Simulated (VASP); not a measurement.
# SnSe2 (P-3m1) in VASP: G0W0 quasiparticle levels with PBE

Aim: the G0W0 quasiparticle levels of SnSe2 with PBE.

Program: VASP 6.6.1. These are calculated values, not measurements. Logs are shortened: lines on timing, memory, paths and dates and some standing lists are left out, and cuts for length are marked.

**1. The cell of the first run**

It takes space group P-3m1 (No. 164, trigonal). Conventional cell: a = 3.825 Å, b = 3.825 Å, c = 6.414 Å, α = 90.00°, β = 90.00°, γ = 120.00°. Sn (site symmetry -3m) has 6 Se at 2.72 Å within 3.6 Å. Within 3.6 Å of Se (site symmetry 3m) lie 3 Sn at 2.72 Å.

**2. G0W0 quasiparticle levels, PBE**

File POSCAR:

```
SnSe2
1.0
    3.8251493298      0.0000000000      0.0000000000
   -1.9125746649      3.3126764929      0.0000000000
    0.0000000000      0.0000000000      6.4138914363
Sn Se
1 2
Direct
    0.0000000000      0.0000000000      0.0000000000
    0.3333333333      0.6666666667      0.2463248127
    0.6666666667      0.3333333333      0.7536751873
```

File INCAR.step1:

```
SYSTEM = SnSe2
PREC = Accurate
ENCUT = 500
EDIFF = 1E-8
ISMEAR = 0
SIGMA = 0.01
LREAL = .False.
LASPH = .True.
NELM = 100
ALGO = Normal
LWAVE = .True.
LCHARG = .False.
GGA = PE
```

File INCAR.step2:

```
SYSTEM = SnSe2
PREC = Accurate
ENCUT = 500
EDIFF = 1E-8
ISMEAR = 0
SIGMA = 0.01
LREAL = .False.
LASPH = .True.
NELM = 1
ALGO = Exact
LWAVE = .True.
LCHARG = .False.
GGA = PE
NBANDS = 352
LOPTICS = .True.
ISTART = 1
```

File INCAR.step3:

```
SYSTEM = SnSe2
PREC = Accurate
ENCUT = 500
EDIFF = 1E-8
ISMEAR = 0
SIGMA = 0.01
LREAL = .False.
LASPH = .True.
ALGO = EVGW0
LWAVE = .False.
LCHARG = .False.
GGA = PE
NELMGW = 1
NBANDS = 352
ENCUTGW = 150.0
NOMEGA = 96
PRECFOCK = Fast
ISTART = 1
NBANDSGW = 21
OMEGAMAX = 20
```

File KPOINTS:

```
Automatic mesh
0
Gamma
  6 6 2
  0 0 0
```

Potentials or basis: VASP PAW PBE potentials, release 64 (Sn_d_GW, Se_GW).

Run with:

```sh
$ cat potpaw_PBE.64/Sn_d_GW/POTCAR potpaw_PBE.64/Se_GW/POTCAR > POTCAR
$ cp INCAR.step1 INCAR
$ mpirun -np 1 vasp_std > vasp.out
$ cp INCAR.step2 INCAR
$ mpirun -np 1 vasp_std > vasp.out
$ cp INCAR.step3 INCAR
$ mpirun -np 1 vasp_std > vasp.out
```

OUTCAR:

```text
SYSTEM = SnSe2
   PREC = Accurate
   ENCUT = 500
   EDIFF = 1E-8
   ISMEAR = 0
   LREAL = .False.
   LASPH = .True.
   GGA = PE
   NELMGW = 1
   ENCUTGW = 150.0
   PRECFOCK = Fast
   ISTART = 1

 ion  position               nearest neighbor table
   1  0.000  0.000  0.000-   2 2.72   3 2.72   3 2.72   2 2.72   3 2.72   2 2.72
   2  0.333  0.667  0.246-   1 2.72   1 2.72   1 2.72
   3  0.667  0.333  0.754-   1 2.72   1 2.72   1 2.72

  LATTYP: Found a hexagonal cell.
 ALAT       =     3.8251493298
 C/A-ratio  =     1.6767689006

  Lattice vectors:

 A1 = (   3.8251493298,   0.0000000000,   0.0000000000)
 A2 = (  -1.9125746649,   3.3126764929,   0.0000000000)
 A3 = (   0.0000000000,   0.0000000000,   6.4138914363)

Analysis of symmetry for initial positions (statically):
=====================================================================
 Subroutine PRICEL returns:
 Original cell was already a primitive cell.

 Routine SETGRP: Setting up the symmetry group for a
 hexagonal supercell.

 Subroutine GETGRP returns: Found 12 space group operations
 (whereof 12 operations were pure point group operations)
 out of a pool of 24 trial point group operations.

The static configuration has the point symmetry D_3d.

Analysis of symmetry for dynamics (positions and initial velocities):
=====================================================================
 Subroutine PRICEL returns:
 Original cell was already a primitive cell.

 Routine SETGRP: Setting up the symmetry group for a
 hexagonal supercell.

 Subroutine GETGRP returns: Found 12 space group operations
 (whereof 12 operations were pure point group operations)
 out of a pool of 24 trial point group operations.

The dynamic configuration has the point symmetry D_3d.

 Subroutine INISYM returns: Found 12 space group operations
 (whereof 12 operations are pure point group operations),
 and found     1 'primitive' translations

----------------------------------------------------------------------------------------

                                     Primitive cell

  volume of cell :      81.2735

  direct lattice vectors                    reciprocal lattice vectors
     3.825149330  0.000000000  0.000000000     0.261427702  0.150935354  0.000000000
    -1.912574665  3.312676493  0.000000000     0.000000000  0.301870709  0.000000000
     0.000000000  0.000000000  6.413891436     0.000000000  0.000000000  0.155911588

  length of vectors
     3.825149330  3.825149330  6.413891436     0.301870709  0.301870709  0.155911588

  position of ions in fractional coordinates (direct lattice)
     0.000000000  0.000000000  0.000000000
     0.333333333  0.666666667  0.246324813
     0.666666667  0.333333333  0.753675187

  ion indices of the primitive-cell ions
   primitive index   ion index
                 1           1
                 2           2
                 3           3

----------------------------------------------------------------------------------------

 KPOINTS: Automatic mesh

Automatic generation of k-mesh.
 Grid dimensions read from file:
 generate k-points for:    6    6    2

 Generating k-lattice:

  Cartesian coordinates                     Fractional coordinates (reciprocal lattice)
     0.043571284  0.025155892  0.000000000     0.166666667  0.000000000  0.000000000
     0.000000000  0.050311785  0.000000000     0.000000000  0.166666667  0.000000000
     0.000000000  0.000000000  0.077955794     0.000000000  0.000000000  0.500000000

  Length of vectors
     0.050311785  0.050311785  0.077955794

  Shift w.r.t. Gamma in fractional coordinates (k-lattice)
     0.000000000  0.000000000  0.000000000

 Subroutine IBZKPT returns following result:
 ===========================================

 Found     14 irreducible k-points:

 Following reciprocal coordinates:
            Coordinates               Weight
  0.000000  0.000000  0.000000      1.000000
  0.166667  0.000000  0.000000      6.000000
  0.333333  0.000000  0.000000      6.000000
  0.500000  0.000000  0.000000      3.000000
  0.166667  0.166667  0.000000      6.000000
  0.333333  0.166667  0.000000     12.000000
  0.333333  0.333333  0.000000      2.000000
  0.000000  0.000000  0.500000      1.000000
  0.166667  0.000000  0.500000      6.000000
  0.333333  0.000000  0.500000      6.000000
  0.500000  0.000000  0.500000      3.000000
  0.166667  0.166667  0.500000      6.000000
  0.333333  0.166667  0.500000     12.000000
  0.333333  0.333333  0.500000      2.000000
   k-points           NKPTS =     14   k-points in BZ     NKDIM =     72   number of bands    NBANDS=    352
   number of dos      NEDOS =    301   number of ions     NIONS =      3
   total plane-waves  NPLWV =  37632
   dimension x,y,z NGX =    28 NGY =   28 NGZ =   48
   dimension x,y,z NGXF=    56 NGYF=   56 NGZF=   96
   ions per type =               1   2
   NGX,Y,Z   is equivalent  to a cutoff of  12.17, 12.17, 12.44 a.u.
   NGXF,Y,Z  is equivalent  to a cutoff of  24.34, 24.34, 24.88 a.u.
 SYSTEM =  SnSe2
   PREC   = accura    normal or accurate (medium, high low for compatibility)
   ISTART =      1    job   : 0-new  1-cont  2-samecut
   ICHARG =      0    charge: 1-file 2-atom 10-const
   ISPIN  =      1    spin polarized calculation?
   LNONCOLLINEAR =      F non collinear calculations
   LSORBIT =      F    spin-orbit coupling
   LASPH  =      T    aspherical Exc in radial PAW
   ENCUT  =  500.0 eV  36.75 Ry    6.06 a.u.   6.97  6.97 11.69*2*pi/ulx,y,z
   NELM   =     60;   NELMIN=  2; NELMDL=  0     # of ELM steps
   EDIFF  = 0.1E-07   stopping-criterion for ELM
   LREAL  =      F    real-space projection
   EDIFFG = 0.1E-06   stopping-criterion for IOM
   NSW    =      0    number of steps for IOM
   IBRION =     -1    ionic relax: 0-MD 1-quasi-New 2-CG
   NFREE  =      0    steps in history (QN), initial steepest desc. (CG)
   ISIF   =      0    stress and relaxation
   ISYM   =      3    0-nonsym 1-usesym 2-fastsym
   POTIM  = 0.5000    time-step for ionic-motion
   TEBEG  =    0.0;   TEEND  =   0.0 temperature during run
   PSTRESS=    0.0 pullay stress
   NELECT =      26.0000    total number of electrons
   NUPDOWN=      -1.0000    fix difference up-down
   EMIN   =  10.00;   EMAX   =-10.00  energy-range for DOS
   EFERMI =   0.00;   METHOD = LEGACY
   ISMEAR =     0;   SIGMA  =   0.01  broadening in eV -4-tet -1-fermi 0-gaus
   EFERMI_NEDOS =   21; number of points for ismear=-14 and -15
   IALGO  =     38    algorithm
   IMIX   =      4    mixing-type and parameters
     AMIX     =   0.40;   BMIX     =  1.00
     AMIX_MAG =   1.60;   BMIX_MAG =  1.00
  volume/ion in A,a.u.               =      27.09       182.82
  Fermi-wavevector in a.u.,A,eV,Ry     =   1.119652  2.115835 17.056534  1.253620
  Thomas-Fermi vector in A             =   2.256292
   LORBIT       =      0    0 simple, 1 ext, 2 COOP (PROOUT), +10 PAW based schemes
   GGA     = PE    functional components
   LHFCALC =     T    Hartree Fock is set to
   PRECFOCK=fast      Normal, Fast or Accurate (Low or Medium for compatibility)
   ENCUT4O =  -1.0   cutoff for four orbital integrals eV
   NKREDX  =     1    reduce k-point grid by
   NKREDY  =     1    reduce k-point grid by
   NKREDZ  =     1    reduce k-point grid by
   AEXX    =    1.0000 exact exchange contribution
   HFSCREEN=    0.0000 screening length (either q_TF or 0.3 A-1)
   HFSCREENC=   0.0000 screening length for correlation (either q_TF or 0.3 A-1)
   ENCUTFOCK=  -1.0 apply spherical cutoff to Coloumb kernel
   IVDW    =     0    specifies the selected vdW correction
   LEPSILON=     F    determine dielectric tensor
   LRPA    =     F    only Hartree local field effects (RPA)
   LRPAFORCE           =     F    calculate RPA forces
   ENCUTGW             = 150.0    cutoff for response function in eV
   ENCUTGWSOFT         = 120.0    soft cutoff for Coulomb kernel in GW response function in eV
   ENCUTLF             =  -1.0    cutoff for local field effects
   NELMGW              =     1    number of iterations in solving QP/BSE equation
   NELMHF              =     1    number of iterations in the inner HF iteration
   NKREDLFX            =     1    NKREDLFY  =   1   NKREDLFZ  =   1
 non-spin polarized calculation
 Gauss-broadening in eV      SIGMA  =   0.01
  energy-cutoff  :      500.00
  volume of cell :       81.27
 maximum number of plane-waves:      2076
 NGX is ok and might be reduce to    28
   NGX = 13   NGY = 13   NGZ = 23
 maximum number of plane-waves:       348

 QP shifts <psi_nk| G(iteration)W_0 |psi_nk>: iteration 1
 for sc-GW calculations column KS-energies equals QP-energies in previous step
 and V_xc(KS)=  KS-energies - (<T + V_ion + V_H > + <T+V_H+V_ion>^1  + <V_x>^1)

 k-point   1 :       0.0000    0.0000    0.0000
  band No.  KS-energies  QP-energies   sigma(KS)   V_xc(KS)     V^pw_x(r,r')   Z            occupation Imag(sigma)

      1     -18.3846     -20.8144     -20.9667     -17.4840     -27.1290       0.6977       2.0000       0.2150
      2     -18.3846     -20.8144     -20.9667     -17.4840     -27.1290       0.6977       2.0000       0.2150
      3     -18.3491     -20.7436     -20.9298     -17.4651     -27.0289       0.6911       2.0000       0.1581
      4     -18.3374     -20.7591     -20.9719     -17.4991     -27.0786       0.6974       2.0000       0.1687
      5     -18.3374     -20.7591     -20.9719     -17.4991     -27.0786       0.6974       2.0000       0.1687
      6     -10.8647     -10.9806     -12.2641     -12.0703     -19.6563       0.5982       2.0000       1.3105
[... 13 lines left out ...]
     20      11.8032      11.8629      -9.7035      -9.7813      -4.6620       0.7673       0.0000      -0.2336
     21      12.0950      12.0857      -9.2906      -9.2783      -3.9979       0.7568       0.0000      -0.3310

 k-point   2 :       0.1667    0.0000    0.0000
  band No.  KS-energies  QP-energies   sigma(KS)   V_xc(KS)     V^pw_x(r,r')   Z            occupation Imag(sigma)

      1     -18.3955     -20.8217     -20.9479     -17.4725     -27.1341       0.6981       2.0000       0.2313
      2     -18.3754     -20.8111     -20.9855     -17.4971     -27.1548       0.6982       2.0000       0.2216
      3     -18.3453     -20.7522     -20.9476     -17.4814     -27.0524       0.6944       2.0000       0.1656
      4     -18.3402     -20.7465     -20.9464     -17.4798     -27.0421       0.6941       2.0000       0.1598
      5     -18.3362     -20.7582     -20.9646     -17.4962     -27.0623       0.6983       2.0000       0.1640
      6     -10.6004     -10.7306     -12.3697     -12.1485     -19.6362       0.5886       2.0000       1.2264
[... 13 lines left out ...]
     20      12.0568      11.9875      -8.6148      -8.5236      -3.6338       0.7596       0.0000      -0.2366
     21      12.1442      12.1997      -9.4814      -9.5538      -4.3758       0.7660       0.0000      -0.2472
[... 258 lines left out ...]
      5     -18.3159     -20.7465     -20.9767     -17.5064     -27.0645       0.7004       2.0000       0.1598
      6      -9.2996      -9.4975     -13.0792     -12.7541     -19.7335       0.6087       2.0000       0.9641
[... 13 lines left out ...]
     20      12.5291      12.5577      -9.4121      -9.4501      -4.1121       0.7542       0.0000      -0.2636
     21      12.9476      12.9271      -9.4815      -9.4537      -4.1326       0.7404       0.0000      -0.3225

 k-point  14 :       0.3333    0.3333    0.5000
  band No.  KS-energies  QP-energies   sigma(KS)   V_xc(KS)     V^pw_x(r,r')   Z            occupation Imag(sigma)

      1     -18.3993     -20.8163     -20.9312     -17.4663     -27.1554       0.6976       2.0000       0.2567
      2     -18.3993     -20.8163     -20.9312     -17.4663     -27.1554       0.6976       2.0000       0.2567
      3     -18.3372     -20.7446     -20.9484     -17.4894     -27.0380       0.6960       2.0000       0.1614
      4     -18.3372     -20.7446     -20.9484     -17.4894     -27.0380       0.6960       2.0000       0.1614
      5     -18.3187     -20.7389     -20.9693     -17.4993     -27.0583       0.6975       2.0000       0.1589
      6      -8.8881      -9.1089     -13.3659     -13.0130     -19.8521       0.6255       2.0000       0.9388
[... 13 lines left out ...]
     20      11.9792      11.9888      -9.5378      -9.5505      -4.3085       0.7572       0.0000      -0.2438
     21      11.9792      11.9888      -9.5378      -9.5505      -4.3085       0.7572       0.0000      -0.2438
```

Wall time 30 min (1 thread of Intel Xeon 6975P-C (Granite Rapids), shared host); peak memory 1.6 GiB.

Results:

```yaml
Quasiparticle_gap: 1.30 eV
Least_direct_quasiparticle_gap: 1.85 eV
Band_gap_of_the_starting_levels_on_the_mesh: 0.73 eV
Least_direct_gap_of_the_starting_levels_on_the_mesh: 1.27 eV
```

Caveat: the k points lie up to 0.49 Å⁻¹ apart; bands, screening cutoff and mesh are small and nothing is extrapolated, so the quasiparticle values aren't converged; spin-orbit coupling is left out, which moves the levels of the heavy elements.
